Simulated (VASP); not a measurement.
# Zn3CdSe3S: single point with PBEsol

The system is Zn3CdSe3S.

```
CELL_PARAMETERS angstrom
2.81669 -2.81669 0.00000
0.00000 0.00000 5.63337
-5.71699 -5.71699 0.00000
ATOMIC_POSITIONS crystal
Cd 0.00472 0.99535 0.99846
Se 0.01185 0.24764 0.74865
Se 0.00579 0.24524 0.26019
Se 0.50590 0.74696 0.50541
Zn 0.00221 0.00336 0.50940
Zn 0.50298 0.49683 0.75223
Zn 0.49399 0.50226 0.25998
S 0.48832 0.74380 0.99453
```

```json
{
 "Program": "VASP 6.6.1",
 "Task": "single point",
 "Functional": "PBEsol",
 "Potentials or basis": "VASP PAW PBE potentials, release 64 (Cd, Se, Zn, S)",
 "Cutoff": "400 eV",
 "k mesh": "4 × 3 × 2",
 "Occupations": "fermi-dirac, width 0.05 eV",
 "Spin": "no spin polarisation"
}
```

| Item | Value |
| --- | --- |
| Pressure | 1.4 GPa |
| Largest force | 1.709 eV/Å |
| Band gap on the k mesh | 1.13 eV |

Forces in eV/Å, atoms in the order of the input:
```
Cd  -0.698  0.051 -0.404
Se   0.269  0.657  0.938
Se  -0.461 -0.083  0.627
Se  -0.043  0.039  0.235
Zn   0.253  0.152 -0.292
Zn  -0.115 -0.368  0.313
Zn   0.589  0.282  0.114
S    0.206 -0.731 -1.531
```

Stress tensor (GPa, compression positive):
```
 1.48 -0.19 -0.03
-0.19  1.47  0.11
-0.03  0.11  1.39
```

Levels at points of the mesh, in eV from the valence-band top:
| k point | band 34 | band 35 | band 36 | band 37 | band 38 | band 39 |
| --- | --- | --- | --- | --- | --- | --- |
| (0.00, 0.00, 0.00) | -0.11 | -0.04 | 0.00 | 1.13 | 2.81 | 3.49 |
| (0.50, 0.00, 0.00) | -2.19 | -1.16 | -0.91 | 2.81 | 2.91 | 3.40 |
| (0.00, 0.00, 0.50) | -0.91 | -0.27 | -0.18 | 2.84 | 3.05 | 3.45 |
| (0.50, 0.00, 0.50) | -1.99 | -1.93 | -1.92 | 3.83 | 3.90 | 4.03 |

It took 81 s on 1 thread of Intel Xeon 8481C, with other jobs on the host, peak memory 0.27 GiB.

Caveat: the PAW data sets were made with another functional, which shifts forces and pressure a little.
